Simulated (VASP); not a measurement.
# Hf4Si (Pm-3m) in VASP: further runs

The runs below take Hf4Si through relaxation of cell and atoms, with PBE.

All numbers are computed with VASP 6.6.1; they aren't measurements. Logs are shortened: lines on timing, memory, paths and dates and some standing lists are left out, and cuts for length are marked.

### 1 The cell of the first run

The structure is cubic, space group Pm-3m (No. 221). The conventional cell has a = 4.834 Å, b = 4.834 Å, c = 4.834 Å, α = 90.00°, β = 90.00°, γ = 90.00°. Hf (site symmetry 4/mmm) has 2 Hf at 2.42 Å within 3.2 Å. Within 3.2 Å of Hf (site symmetry m-3m) lie 6 Hf at 2.42 Å. Si (site symmetry m-3m) has 20 Hf at 3.42 to 4.19 Å within 4.5 Å.

The cell was generated, and may not be a known phase.

### 2 Relaxation of cell and atoms, PBE

The input, INCAR:

```
SYSTEM = Hf4Si
PREC     = Accurate       ! precision mode
ENCUT    = 500            ! plane-wave cutoff, eV
EDIFF    = 1E-7           ! SCF threshold, eV
ISMEAR   = 0              ! smearing method
SIGMA    = 0.2            ! smearing width, eV
LREAL    = .False.        ! projectors in reciprocal space
LASPH    = .True.         ! aspherical terms in the spheres
NELM     = 120            ! most SCF steps
ALGO     = Normal         ! electronic algorithm
ISIF     = 3              ! what is computed and relaxed
LWAVE    = .False.        ! write WAVECAR
LCHARG   = .False.        ! write CHGCAR
GGA      = PE             ! functional
IBRION   = 2              ! ionic algorithm
NSW      = 36             ! ionic steps
EDIFFG   = -0.08          ! ionic threshold
GGA_COMPAT= .False.      
NELMIN   = 4
```

The input, KPOINTS:

```
Automatic mesh
0
Gamma
  4 4 4
  0 0 0
```

The input, POSCAR:

```
Hf4Si
1.0
    4.8338467500      0.0000000000      0.0000000000
    0.0000000000      4.8338467500      0.0000000000
    0.0000000000      0.0000000000      4.8338467500
Hf Si
4 1
Direct
    0.5000000000      0.0000000000      0.0000000000
    0.0000000000      0.5000000000      0.0000000000
    0.0000000000      0.0000000000      0.5000000000
    0.0000000000      0.0000000000      0.0000000000
    0.5000000000      0.5000000000      0.5000000000
```

Potentials or basis: VASP PAW PBE potentials, release 64 (Hf_pv, Si).

Command:

```
$ cat potpaw_PBE.64/Hf_pv/POTCAR potpaw_PBE.64/Si/POTCAR > POTCAR
$ mpirun -np 1 vasp_std > vasp.out
```

OUTCAR:

```text
SYSTEM = Hf4Si
   PREC = Accurate
   ENCUT = 500
   EDIFF = 1E-7
   ISMEAR = 0
   LREAL = .False.
   LASPH = .True.
   NELM = 120
   ISIF = 3
   GGA = PE
   IBRION = 2
   NSW = 36
   EDIFFG = -0.08
   NELMIN = 4

 ion  position               nearest neighbor table
   1  0.500  0.000  0.000-   4 2.42   4 2.42   2 3.42   5 3.42   3 3.42   5 3.42   2 3.42   5 3.42
                             5 3.42   2 3.42   3 3.42   3 3.42   3 3.42   2 3.42
   2  0.000  0.500  0.000-   4 2.42   4 2.42   1 3.42   5 3.42   3 3.42   5 3.42   1 3.42   3 3.42
                             3 3.42   3 3.42   1 3.42   5 3.42   5 3.42   1 3.42
   3  0.000  0.000  0.500-   4 2.42   4 2.42   1 3.42   5 3.42   1 3.42   2 3.42   2 3.42   2 3.42
                             5 3.42   2 3.42   1 3.42   5 3.42   1 3.42   5 3.42
   4  0.000  0.000  0.000-   1 2.42   2 2.42   3 2.42   3 2.42   2 2.42   1 2.42
   5  0.500  0.500  0.500-   1 3.42   2 3.42   3 3.42   1 3.42   2 3.42   1 3.42   3 3.42   1 3.42
                             2 3.42   3 3.42   2 3.42   3 3.42

  LATTYP: Found a simple cubic cell.
 ALAT       =     4.8338467500

  Lattice vectors:

 A1 = (   4.8338467500,   0.0000000000,   0.0000000000)
 A2 = (   0.0000000000,   4.8338467500,   0.0000000000)
 A3 = (   0.0000000000,   0.0000000000,   4.8338467500)

Analysis of symmetry for initial positions (statically):
=====================================================================
 Subroutine PRICEL returns:
 Original cell was already a primitive cell.

 Routine SETGRP: Setting up the symmetry group for a
 simple cubic supercell.

 Subroutine GETGRP returns: Found 48 space group operations
 (whereof 48 operations were pure point group operations)
 out of a pool of 48 trial point group operations.

The static configuration has the point symmetry O_h .

Analysis of symmetry for dynamics (positions and initial velocities):
=====================================================================
 Subroutine PRICEL returns:
 Original cell was already a primitive cell.

 Routine SETGRP: Setting up the symmetry group for a
 simple cubic supercell.

 Subroutine GETGRP returns: Found 48 space group operations
 (whereof 48 operations were pure point group operations)
 out of a pool of 48 trial point group operations.

The dynamic configuration has the point symmetry O_h .

 Subroutine INISYM returns: Found 48 space group operations
 (whereof 48 operations are pure point group operations),
 and found     1 'primitive' translations

----------------------------------------------------------------------------------------

                                     Primitive cell

  volume of cell :     112.9480

  direct lattice vectors                    reciprocal lattice vectors
     4.833846750  0.000000000  0.000000000     0.206874577  0.000000000  0.000000000
     0.000000000  4.833846750  0.000000000     0.000000000  0.206874577  0.000000000
     0.000000000  0.000000000  4.833846750     0.000000000  0.000000000  0.206874577

  length of vectors
     4.833846750  4.833846750  4.833846750     0.206874577  0.206874577  0.206874577

  position of ions in fractional coordinates (direct lattice)
     0.500000000  0.000000000  0.000000000
     0.000000000  0.500000000  0.000000000
     0.000000000  0.000000000  0.500000000
     0.000000000  0.000000000  0.000000000
     0.500000000  0.500000000  0.500000000

  ion indices of the primitive-cell ions
   primitive index   ion index
                 1           1
                 2           2
                 3           3
                 4           4
                 5           5

----------------------------------------------------------------------------------------

 KPOINTS: Automatic mesh

Automatic generation of k-mesh.
 Grid dimensions read from file:
 generate k-points for:    4    4    4

 Generating k-lattice:

  Cartesian coordinates                     Fractional coordinates (reciprocal lattice)
     0.051718644  0.000000000  0.000000000     0.250000000  0.000000000  0.000000000
     0.000000000  0.051718644  0.000000000     0.000000000  0.250000000  0.000000000
     0.000000000  0.000000000  0.051718644     0.000000000  0.000000000  0.250000000

  Length of vectors
     0.051718644  0.051718644  0.051718644

  Shift w.r.t. Gamma in fractional coordinates (k-lattice)
     0.000000000  0.000000000  0.000000000

 Subroutine IBZKPT returns following result:
 ===========================================

 Found     10 irreducible k-points:

 Following reciprocal coordinates:
            Coordinates               Weight
  0.000000  0.000000  0.000000      1.000000
  0.250000  0.000000  0.000000      6.000000
  0.500000  0.000000  0.000000      3.000000
  0.250000  0.250000  0.000000     12.000000
  0.500000  0.250000  0.000000     12.000000
  0.500000  0.500000  0.000000      3.000000
  0.250000  0.250000  0.250000      8.000000
  0.500000  0.250000  0.250000     12.000000
  0.500000  0.500000  0.250000      6.000000
  0.500000  0.500000  0.500000      1.000000
   k-points           NKPTS =     10   k-points in BZ     NKDIM =     10   number of bands    NBANDS=     26
   number of dos      NEDOS =    301   number of ions     NIONS =      5
   total plane-waves  NPLWV =  46656
   dimension x,y,z NGX =    36 NGY =   36 NGZ =   36
   dimension x,y,z NGXF=    72 NGYF=   72 NGZF=   72
   ions per type =               4   1
   NGX,Y,Z   is equivalent  to a cutoff of  12.38, 12.38, 12.38 a.u.
   NGXF,Y,Z  is equivalent  to a cutoff of  24.76, 24.76, 24.76 a.u.
 SYSTEM =  Hf4Si
   PREC   = accura    normal or accurate (medium, high low for compatibility)
   ISTART =      0    job   : 0-new  1-cont  2-samecut
   ICHARG =      2    charge: 1-file 2-atom 10-const
   ISPIN  =      1    spin polarized calculation?
   LNONCOLLINEAR =      F non collinear calculations
   LSORBIT =      F    spin-orbit coupling
   LASPH  =      T    aspherical Exc in radial PAW
   ENCUT  =  500.0 eV  36.75 Ry    6.06 a.u.   8.81  8.81  8.81*2*pi/ulx,y,z
   NELM   =    120;   NELMIN=  4; NELMDL= -5     # of ELM steps
   EDIFF  = 0.1E-06   stopping-criterion for ELM
   LREAL  =      F    real-space projection
   EDIFFG = -.8E-01   stopping-criterion for IOM
   NSW    =     36    number of steps for IOM
   IBRION =      2    ionic relax: 0-MD 1-quasi-New 2-CG
   NFREE  =      1    steps in history (QN), initial steepest desc. (CG)
   ISIF   =      3    stress and relaxation
   ISYM   =      2    0-nonsym 1-usesym 2-fastsym
   POTIM  = 0.5000    time-step for ionic-motion
   TEBEG  =    0.0;   TEEND  =   0.0 temperature during run
   PSTRESS=    0.0 pullay stress
   NELECT =      44.0000    total number of electrons
   NUPDOWN=      -1.0000    fix difference up-down
   EMIN   =  10.00;   EMAX   =-10.00  energy-range for DOS
   EFERMI =   0.00;   METHOD = LEGACY
   ISMEAR =     0;   SIGMA  =   0.20  broadening in eV -4-tet -1-fermi 0-gaus
   EFERMI_NEDOS =   21; number of points for ismear=-14 and -15
   IALGO  =     38    algorithm
   IMIX   =      4    mixing-type and parameters
     AMIX     =   0.40;   BMIX     =  1.00
     AMIX_MAG =   1.60;   BMIX_MAG =  1.00
  volume/ion in A,a.u.               =      22.59       152.44
  Fermi-wavevector in a.u.,A,eV,Ry     =   1.195637  2.259427 19.450194  1.429549
  Thomas-Fermi vector in A             =   2.331598
   LORBIT       =      0    0 simple, 1 ext, 2 COOP (PROOUT), +10 PAW based schemes
   GGA     = PE    functional components
   LHFCALC =     F    Hartree Fock is set to
   AEXX    =    0.0000 exact exchange contribution
   IVDW    =     0    specifies the selected vdW correction
   LEPSILON=     F    determine dielectric tensor
   LRPA    =     F    only Hartree local field effects (RPA)
 conjugate gradient relaxation of ions
 non-spin polarized calculation
 Gauss-broadening in eV      SIGMA  =   0.20
  energy-cutoff  :      500.00
  volume of cell :      112.95
 maximum number of plane-waves:      2897
 NGX is ok and might be reduce to    36

--------------------------------------- Ionic step        1  -------------------------------------------

 number of electron      44.0000004 magnetization

 Free energy of the ion-electron system (eV)
  ---------------------------------------------------
  ext. energy  EPLUGINS =         0.00000000
  ---------------------------------------------------
  free energy    TOTEN  =       -37.22154335 eV

  energy without entropy =      -37.09977809  energy(sigma->0) =      -37.16066072

 E-fermi :   4.6394     XC(G=0): -10.6628

 val. band max:        4.5584031207   @ k =   0.5000   0.5000   0.0000
 cond. band min:       4.6672049083   @ k =   0.5000   0.0000   0.0000
 fundamental gap:      0.1088017876
 Fermi energy:         4.6394197726

 k-point     1 :       0.0000    0.0000    0.0000
  band No.  band energies     occupation
      1     -27.4592      2.00000
      2     -27.4592      2.00000
      3     -27.4592      2.00000
      4     -26.1526      2.00000
      5     -26.1526      2.00000
      6     -26.1526      2.00000
[... 18 lines left out ...]
     25       5.6061      0.00000
     26       6.5375      0.00000
[... 617 lines left out ...]
 POSITION                                       TOTAL-FORCE (eV/Angst)
 -----------------------------------------------------------------------------------
      2.62178      0.00000      0.00000         0.000000      0.000000      0.000000
      0.00000      2.62178      0.00000         0.000000      0.000000      0.000000
      0.00000      0.00000      2.62178         0.000000      0.000000      0.000000
      0.00000      0.00000      0.00000        -0.000000      0.000000      0.000000
      2.62178      2.62178      2.62178        -0.000000      0.000000      0.000000
 -----------------------------------------------------------------------------------
    total drift:                                0.000000      0.000000     -0.000000

  FREE ENERGIE OF THE ION-ELECTRON SYSTEM (eV)
  ---------------------------------------------------
  free  energy   TOTEN  =       -37.6261555640 eV

  energy  without entropy=      -37.4612304812  energy(sigma->0) =      -37.54369302

--------------------------------------- Ionic step        3  -------------------------------------------

 number of electron      43.9999989 magnetization

 Free energy of the ion-electron system (eV)
  ---------------------------------------------------
  ext. energy  EPLUGINS =         0.00000000
  ---------------------------------------------------
  free energy    TOTEN  =       -37.84087112 eV

  energy without entropy =      -37.69776224  energy(sigma->0) =      -37.76931668

 E-fermi :   3.6309     XC(G=0): -10.0336

 val. band max:        3.5857398148   @ k =   0.5000   0.5000   0.0000
 cond. band min:       3.6604471910   @ k =   0.5000   0.2500   0.0000
 fundamental gap:      0.0747073762
 Fermi energy:         3.6308856239

 k-point     1 :       0.0000    0.0000    0.0000
  band No.  band energies     occupation
      1     -28.1407      2.00000
      2     -28.1407      2.00000
      3     -28.1407      2.00000
      4     -27.5447      2.00000
      5     -27.5447      2.00000
      6     -27.5447      2.00000
[... 18 lines left out ...]
     25       4.0993      0.00092
     26       5.3879      0.00000
[... 272 lines left out ...]
 VOLUME and BASIS-vectors are now :
 -----------------------------------------------------------------------------
  energy-cutoff  :      500.00
  volume of cell :      131.08
      direct lattice vectors                 reciprocal lattice vectors
     5.079772856  0.000000000  0.000000000     0.196859196  0.000000000 -0.000000000
     0.000000000  5.079772856  0.000000000    -0.000000000  0.196859196  0.000000000
     0.000000000  0.000000000  5.079772856     0.000000000  0.000000000  0.196859196

 POSITION                                       TOTAL-FORCE (eV/Angst)
 -----------------------------------------------------------------------------------
      2.53989      0.00000      0.00000         0.000000      0.000000      0.000000
      0.00000      2.53989      0.00000        -0.000000      0.000000      0.000000
      0.00000      0.00000      2.53989         0.000000      0.000000      0.000000
      0.00000      0.00000      0.00000        -0.000000      0.000000      0.000000
      2.53989      2.53989      2.53989        -0.000000      0.000000      0.000000
 -----------------------------------------------------------------------------------
    total drift:                                0.000000      0.000000     -0.000000

  FREE ENERGIE OF THE ION-ELECTRON SYSTEM (eV)
  ---------------------------------------------------
  free  energy   TOTEN  =       -37.8408711214 eV

  energy  without entropy=      -37.6977622386  energy(sigma->0) =      -37.76931668

 reached required accuracy - stopping structural energy minimisation
```

Wall time 81 s (1 thread of Intel Xeon (Emerald Rapids), shared host); peak memory 0.22 GiB.

What came out:

| Property | Result |
| --- | --- |
| Free energy | -37.8409 eV |
| Relaxed volume | 26.22 Å³/atom |
| Relaxed cell | a = 5.080 Å, b = 5.080 Å, c = 5.080 Å, α = 90.00°, β = 90.00°, γ = 90.00° |
| Space group after relaxing (to 0.1 Å) | Pm-3m (No. 221) |
| Energy gained by relaxing | 123.9 meV/atom |
| Ionic steps | 3 |
| Pressure after relaxing | 0.0 GPa |
| Band gap on the k mesh | zero (bands 22 and 23 overlap by 1.35 eV) |

The path:
```csv
step,energy change (eV),largest force (eV/Å),pressure (GPa),volume (Å³)
1,0.0000,0.0000,12.46,112.95
2,-0.4046,0.0000,-4.84,144.17
3,-0.6193,0.0000,0.01,131.08
```

Final structure:
```
CELL_PARAMETERS angstrom
5.07977 0.00000 0.00000
0.00000 5.07977 0.00000
0.00000 0.00000 5.07977
ATOMIC_POSITIONS crystal
Hf 0.50000 0.00000 0.00000
Hf 0.00000 0.50000 0.00000
Hf 0.00000 0.00000 0.50000
Hf 0.00000 0.00000 0.00000
Si 0.50000 0.50000 0.50000
```

Caveat: the volume moved by over 15 % at a fixed basis, so the end points are rough; the highest band is partly filled, so the run has too few bands; spin-orbit coupling is left out, which moves the levels of the heavy elements.

### 3 Relaxation of cell and atoms, PBE

This run uses another cell than the first one, of 21.36 Å³/atom.

The input, INCAR:

```
PREC = Accurate
ENCUT = 500
EDIFF = 1E-7
ISMEAR = 0
SIGMA = 0.2
LREAL = False
LASPH = True
NELM = 120
ALGO = Normal
ISIF = 3
LWAVE = False
LCHARG = False
GGA = PE
IBRION = 2
NSW = 36
EDIFFG = -0.08
GGA_COMPAT = False
NELMIN = 4
```

The input, KPOINTS:

```
Automatic mesh
0
Gamma
  4 4 4
```

The input, POSCAR:

```
Hf4Si
1.0
    4.7447529200      0.0000000000      0.0000000000
    0.0000000000      4.7447529200      0.0000000000
    0.0000000000      0.0000000000      4.7447529200
Hf Si
4 1
Direct
    0.5000000000      0.0000000000      0.0000000000
    0.0000000000      0.5000000000      0.0000000000
    0.0000000000      0.0000000000      0.5000000000
    0.5000000000      0.5000000000      0.5000000000
    0.0000000000      0.0000000000      0.0000000000
```

Potentials or basis: VASP PAW PBE potentials, release 64 (Hf_pv, Si).

Command:

```
$ cat potpaw_PBE.64/Hf_pv/POTCAR potpaw_PBE.64/Si/POTCAR > POTCAR
$ mpirun -np 1 vasp_std > vasp.out
```

Wall time 92 s (1 thread of Intel Xeon 8481C, shared host); peak memory 0.22 GiB.

The run converged. Its results:

| Property | Result |
| --- | --- |
| Free energy | -43.7721 eV |
| Relaxed volume | 23.77 Å³/atom |
| Relaxed cell | a = 4.916 Å, b = 4.916 Å, c = 4.916 Å, α = 90.00°, β = 90.00°, γ = 90.00° |
| Space group after relaxing (to 0.1 Å) | Pm-3m (No. 221) |
| Energy gained by relaxing | 89.1 meV/atom |
| Ionic steps | 3 |
| Pressure after relaxing | -0.4 GPa |
| Band gap on the k mesh | zero (bands 22 and 23 overlap by 0.14 eV) |

The path:
```tsv
step	energy change (eV)	largest force (eV/Å)	pressure (GPa)	volume (Å³)
1	0.0000	0.0000	13.36	106.82
2	0.3018	0.0000	-11.58	136.79
3	-0.4455	0.0000	-0.36	118.83
```

Final structure:
```yaml
crystal:
  lattice:
    - [4.91638, 0.00000, 0.00000]
    - [0.00000, 4.91638, 0.00000]
    - [0.00000, 0.00000, 4.91638]
  atoms:
    - { symbol: Hf, position: [0.50000, 0.00000, 0.00000] }
    - { symbol: Hf, position: [0.00000, 0.50000, 0.00000] }
    - { symbol: Hf, position: [0.00000, 0.00000, 0.50000] }
    - { symbol: Hf, position: [0.50000, 0.50000, 0.50000] }
    - { symbol: Si, position: [0.00000, 0.00000, 0.00000] }
```

Levels at points of the mesh, in eV from the Fermi level:
```tsv
k point	band 19	band 20	band 21	band 22	band 23	band 24	band 25	band 26
(0.00, 0.00, 0.00)	-1.53	-0.59	-0.59	-0.59	1.16	1.16	1.16	2.18
(0.50, 0.00, 0.00)	-0.91	-0.78	-0.44	-0.44	-0.07	1.46	1.57	1.78
(0.50, 0.50, 0.00)	-0.64	-0.64	-0.39	-0.39	0.11	0.38	1.37	1.37
(0.50, 0.50, 0.50)	-0.32	-0.32	0.06	0.06	0.06	1.26	1.26	1.39
```

Caveat: spin-orbit coupling is left out, which moves the levels of the heavy elements.

The gap in the log of VASP goes by the Fermi energy; the results here count the filled bands.